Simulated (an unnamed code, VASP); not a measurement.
# Two plane-wave programs on SbP

INCAR

```
  ALGO = Normal
  EDIFF = 1E-7
  EDIFFG = -0.04
  ENCUT = 600
  GGA = PE
  IBRION = 2
  ISIF = 3
  ISMEAR = 0
  LASPH = True
  LCHARG = False
  LREAL = False
  LWAVE = False
  NELM = 100
  NSW = 90
  PREC = Accurate
  SIGMA = 0.1
```

Contents of KPOINTS:

```
k-points
0
Gamma
  6 6 4
```

The input POSCAR:

```
SbP
1.0
    3.4545324900      0.0000000000      0.0000000000
   -0.0526834800      3.6271624300      0.0000000000
   -0.0039731100     -0.3274766800      5.0331357700
Sb P
2 2
Direct
    0.5005679700      0.5000479800      0.4992449900
    0.0001590000      0.9999979700      0.4991550100
    0.4878830000      0.4887810100      0.0007420000
    0.0112280000      0.0117830000      0.0011440000
```

Input for the unnamed code:

```yaml
crystal:
  lattice:
    - [3.45453249, 0.0, 0.0]
    - [-0.05268348, 3.62716243, 0.0]
    - [-0.00397311, -0.32747668, 5.03313577]
  atoms:
    - { symbol: Sb, position: [0.50056797, 0.50004798, 0.49924499] }
    - { symbol: Sb, position: [0.000159, 0.99999797, 0.49915501] }
    - { symbol: P, position: [0.487883, 0.48878101, 0.000742] }
    - { symbol: P, position: [0.011228, 0.011783, 0.001144] }
basis:
  ecutwfc: 420
kpoints:
  mp_grid: { grid: [6, 6, 4] }
hamiltonian:
  xc: pbe
scf:
  occupations: { method: gaussian, width: 0.1 }
  lower_state_search: "off"
output:
  forces: true
  stress: true
  eigenvalues: true
relax:
  adjacent_minimum: "off"
  f_tol: 0.04
  max_steps: 70
  cell: { stress_tol: 0.4 }
```

Alike in both runs: task relaxation of cell and atoms; functional PBE; k mesh 6 × 6 × 4; occupations gaussian, width 0.1 eV; no spin polarisation.

|  | VASP | unnamed code |
| --- | --- | --- |
| version | VASP 6.6.1 | unnamed code |
| potentials or method | VASP PAW PBE potentials, release 64 (Sb, P), cutoff 600 eV | scalar-relativistic, plane waves, PAW |
| valence electrons in the cell | 20 | 40 |

The unnamed code gave:

| Item | Value |
| --- | --- |
| gap on the k mesh at the Fermi level, each at its own relaxed structure (eV) | none |
| relaxed volume (Å³/atom) | 25.90 |
| relaxed cell length with the largest relative difference (Å) | 4.878 |

Q: What did VASP give for the same quantities?

A: gap on the k mesh at the Fermi level, each at its own relaxed structure (eV): none; relaxed volume (Å³/atom): 26.15; relaxed cell length with the largest relative difference (Å): 4.949.

A gap of «none» marks a metal or a gap that the smearing closes. VASP's potentials hold 20 valence electrons a cell and the unnamed code's 40, so a difference there can come from the potentials and not from the codes.

Spin-orbit coupling is off throughout. Noted on VASP's run: the volume moved by over 15 %.

Run times:

- unnamed code: 6.3 min of wall time on 1 thread of an Arm Neoverse V1, started by `dft run input.yaml --threads 1 --pin off --max-ram 2560MiB --backend cpu --events-out ev --progress --plain --runs-dir out`.

Each time is that of a single run on a shared host, so it is rough. The unnamed code's time covers its whole relaxation, of 26 steps. The unnamed code was a development build.
